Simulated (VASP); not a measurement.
# MgS (F-43m) in VASP: further runs, part 2 of 2

VASP 6.6.1.

### Step 3. Single point, PBEsol

This run uses another cell than the first one, of 22.19 Å³/atom.

INCAR

```
SYSTEM = MgS
PREC = Accurate
ENCUT = 600
EDIFF = 1E-6
ISMEAR = 0
SIGMA = 0.1
LREAL = .False.
LASPH = .True.
NELM = 120
ALGO = Normal
ISIF = 2
LWAVE = .False.
LCHARG = .False.
GGA = PS
NBANDS = 11
GGA_COMPAT = .False.
```

KPOINTS

```
Automatic mesh
0
Gamma
  6 6 6
  0 0 0
```

POSCAR

```
MgS
1.0
    0.0000000000      2.8100000000      2.8100000000
    2.8100000000      0.0000000000      2.8100000000
    2.8100000000      2.8100000000      0.0000000000
Mg S
1 1
Direct
    0.0000000000      0.0000000000      0.0000000000
    0.2500000000      0.2500000000      0.2500000000
```

Potentials or basis: VASP PAW PBE potentials, release 64 (Mg, S).

Started as:

```bash
$ cat potpaw_PBE.64/Mg/POTCAR potpaw_PBE.64/S/POTCAR > POTCAR
$ mpirun -np 1 vasp_std > vasp.out
```

OUTCAR:

```text
SYSTEM = MgS
   PREC = Accurate
   ENCUT = 600
   EDIFF = 1E-6
   ISMEAR = 0
   LREAL = .False.
   LASPH = .True.
   NELM = 120
   ISIF = 2
   GGA = PS

 ion  position               nearest neighbor table
   1  0.000  0.000  0.000-   2 2.43   2 2.43   2 2.43   2 2.43
   2  0.250  0.250  0.250-   1 2.43   1 2.43   1 2.43   1 2.43

  LATTYP: Found a face centered cubic cell.
 ALAT       =     5.6200000000

  Lattice vectors:

 A1 = (   0.0000000000,   2.8100000000,   2.8100000000)
 A2 = (   2.8100000000,   0.0000000000,   2.8100000000)
 A3 = (   2.8100000000,   2.8100000000,   0.0000000000)

Analysis of symmetry for initial positions (statically):
=====================================================================
 Subroutine PRICEL returns:
 Original cell was already a primitive cell.

 Routine SETGRP: Setting up the symmetry group for a
 face centered cubic supercell.

 Subroutine GETGRP returns: Found 24 space group operations
 (whereof 24 operations were pure point group operations)
 out of a pool of 48 trial point group operations.

The static configuration has the point symmetry T_d .

Analysis of symmetry for dynamics (positions and initial velocities):
[... 160 lines left out ...]
      2       1.1422      2.00000
      3       1.1422      2.00000
      4       1.1422      2.00000
      5       4.5472      0.00000
      6       9.0711      0.00000
      7       9.0711      0.00000
      8       9.0711      0.00000
      9      11.9720      0.00000
     10      11.9720      0.00000
     11      14.8691      0.00000
[... 197 lines left out ...]
 k-point    16 :      -0.3333    0.5000    0.1667
  band No.  band energies     occupation
      1      -9.2317      2.00000
      2      -1.4523      2.00000
      3      -0.4875      2.00000
      4      -0.1830      2.00000
      5       5.9709      0.00000
      6       7.9583      0.00000
      7      10.5190      0.00000
      8      10.5791      0.00000
      9      13.7397      0.00000
     10      15.0320      0.00000
     11      15.1166      0.00000

------------------------ aborting loop because EDIFF is reached ----------------------------------------

  FORCE on cell =-STRESS in cart. coord.  units (eV):
  Direction    XX          YY          ZZ          XY          YZ          ZX
  --------------------------------------------------------------------------------------
  -------------------------------------------------------------------------------------
  Total        0.2635022      0.2635022      0.2635022      0.0000000      0.0000000      0.0000000
  in kB        9.5136223      9.5136223      9.5136223      0.0000000      0.0000000      0.0000000
  external PRESSURE =       9.5136223 kB  Pullay stress =       0.0000000 kB

 VOLUME and BASIS-vectors are now :
 -----------------------------------------------------------------------------
  energy-cutoff  :      600.00
  volume of cell :       44.38
      direct lattice vectors                 reciprocal lattice vectors
     0.000000000  2.810000000  2.810000000    -0.177935943  0.177935943  0.177935943
     2.810000000  0.000000000  2.810000000     0.177935943 -0.177935943  0.177935943
     2.810000000  2.810000000  0.000000000     0.177935943  0.177935943 -0.177935943

 POSITION                                       TOTAL-FORCE (eV/Angst)
 -----------------------------------------------------------------------------------
      0.00000      0.00000      0.00000         0.000000      0.000000      0.000000
      1.40500      1.40500      1.40500        -0.000000     -0.000000     -0.000000
 -----------------------------------------------------------------------------------
    total drift:                               -0.000000     -0.000000     -0.000000

  FREE ENERGIE OF THE ION-ELECTRON SYSTEM (eV)
  ---------------------------------------------------
  free  energy   TOTEN  =        -8.9153648763 eV

  energy  without entropy=       -8.9153648763  energy(sigma->0) =       -8.91536488
```

stdout:

```text
POSCAR found type information on POSCAR MgS
 POSCAR found :  2 types and       2 ions
 scaLAPACK will be used
 -----------------------------------------------------------------------------
|                                                                             |
|                                                                             |
|     You enforced a specific xc type in the INCAR file but a different       |
|     I HOPE YOU KNOW WHAT YOU ARE DOING!                                     |
|                                                                             |
 -----------------------------------------------------------------------------

 LDA part: xc-table for (Slater+PW92), standard interpolation
 POSCAR, INCAR and KPOINTS ok, starting setup
 FFT: planning ... GRIDC
 FFT: planning ... GRID_SOFT
 FFT: planning ... GRID
 WAVECAR not read
 entering main loop
```

It took 8.3 s on 1 thread of Intel Xeon (Emerald Rapids), shared host; peak memory 0.17 GiB.

What came out:

```yaml
Free_energy: -8.9154 eV
Pressure: 1.0 GPa
Band_gap_on_the_k_mesh: 3.40 eV
```

Levels at points of the mesh, in eV from the valence-band top:
```
           k point  band 2  band 3  band 4  band 5  band 6  band 7
(0.00, 0.00, 0.00)    0.00    0.00    0.00    3.41    7.93    7.93
(0.50, 0.00, 0.00)   -3.26   -0.34   -0.34    5.07    7.57    7.57
(0.50, 0.50, 0.00)   -2.92   -1.08   -1.08    3.69    5.57   11.24
```

Caveat: the PAW data sets were made with another functional, which shifts forces and pressure a little. A k mesh can miss the band edges.

### Step 4. Single point, PBEsol

INCAR

```
SYSTEM = MgS
PREC     = Accurate       ! precision mode
ENCUT    = 600            ! plane-wave cutoff, eV
EDIFF    = 1E-6           ! SCF threshold, eV
ISMEAR   = 0              ! smearing method
SIGMA    = 0.01           ! smearing width, eV
LREAL    = .False.        ! projectors in reciprocal space
LASPH    = .True.         ! aspherical terms in the spheres
NELM     = 120            ! most SCF steps
ALGO     = Normal         ! electronic algorithm
ISIF     = 2              ! what is computed and relaxed
LWAVE    = .False.        ! write WAVECAR
LCHARG   = .False.        ! write CHGCAR
GGA      = PS             ! functional
NBANDS   = 11             ! bands
GGA_COMPAT= .False.
```

KPOINTS

```
Automatic mesh
0
Gamma
  10 10 10
  0 0 0
```

POSCAR

```
MgS
1.0
    0.0000000000      2.8256322245      2.8256322245
    2.8256322245      0.0000000000      2.8256322245
    2.8256322245      2.8256322245      0.0000000000
Mg S
1 1
Direct
    0.0000000000      0.0000000000      0.0000000000
    0.2500000000      0.2500000000      0.2500000000
```

Started as:

```bash
$ cat potpaw_PBE.64/Mg/POTCAR potpaw_PBE.64/S/POTCAR > POTCAR
$ mpirun -np 1 vasp_std > vasp.out
```

It took 16 s on 1 thread of Intel Xeon 8481C, shared host; peak memory 0.19 GiB.

Results (log left out):

```yaml
Free_energy: -8.9181 eV
Pressure: -0.1 GPa
Band_gap_on_the_k_mesh: 3.32 eV
```

Levels at points of the mesh, in eV from the valence-band top:
| k point | band 2 | band 3 | band 4 | band 5 | band 6 | band 7 |
| --- | --- | --- | --- | --- | --- | --- |
| (0.00, 0.00, 0.00) | 0.00 | 0.00 | 0.00 | 3.32 | 7.89 | 7.89 |
| (0.50, 0.00, 0.00) | -3.20 | -0.33 | -0.33 | 5.02 | 7.55 | 7.55 |
| (0.50, 0.50, 0.00) | -2.87 | -1.06 | -1.06 | 3.71 | 5.55 | 11.08 |

Caveat: the PAW data sets were made with another functional, which shifts forces and pressure a little. A k mesh can miss the band edges.
